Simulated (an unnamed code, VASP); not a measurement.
**GeB4P: VASP beside the unnamed code**

```
Ge B P
1.0
     2.76576    0.00000    0.00000
     0.00000    2.76576    0.00000
     0.00000    0.00000    7.79183
Ge B P
1 4 1
Cartesian
  0.0000 0.0000 0.0000
  1.3829 0.0000 5.4998
  0.0000 1.3829 2.2920
  1.3829 0.0000 2.2920
  0.0000 1.3829 5.4998
  1.3829 1.3829 3.8959
```

Change from the starting cell: species swapped into the Mg4SiGe type (P4/mmm, No. 123).

Alike in both runs: functional PBE; k mesh 6 × 6 × 4; occupations gaussian, width 0.1 eV; no spin polarisation.

The unnamed code relaxed the structure, and its values are those at the end. VASP's run is a single point on that final structure, the one shown.

|  | VASP | unnamed code |
| --- | --- | --- |
| version | VASP 6.6.1 | unnamed code |
| potentials or method | VASP PAW PBE potentials, release 64 (Ge_d, B, P) | scalar-relativistic, plane waves, PAW |
| plane-wave cutoff (eV) | 520 | 420 |
| valence electrons in the cell | 31 | 31 |

```csv
,VASP,unnamed code,unnamed code less VASP
gap on the k mesh at the Fermi level (eV),none,none,-
pressure (GPa),-0.1,0.1,+0.17
rms of the force components (eV/Å),0.005,0.000,-0.0048
```

A gap of «none» marks a metal or a gap that the smearing closes. The functional is the same, so the differences come from potentials, cutoffs and numerics.

The k mesh is coarse, so the values compare programs but aren't converged.

Cost of the runs:

- unnamed code: 37 s of wall time on 1 thread of an Arm Neoverse V1, started by `dft run input.yaml --threads 1 --pin off --max-ram 2560MiB --backend cpu --events-out ev --progress --plain --runs-dir out`.

Each run was timed once on a host shared with other jobs, which can slow it. The unnamed code's time covers its whole relaxation, of 13 steps. The unnamed code was a development build.
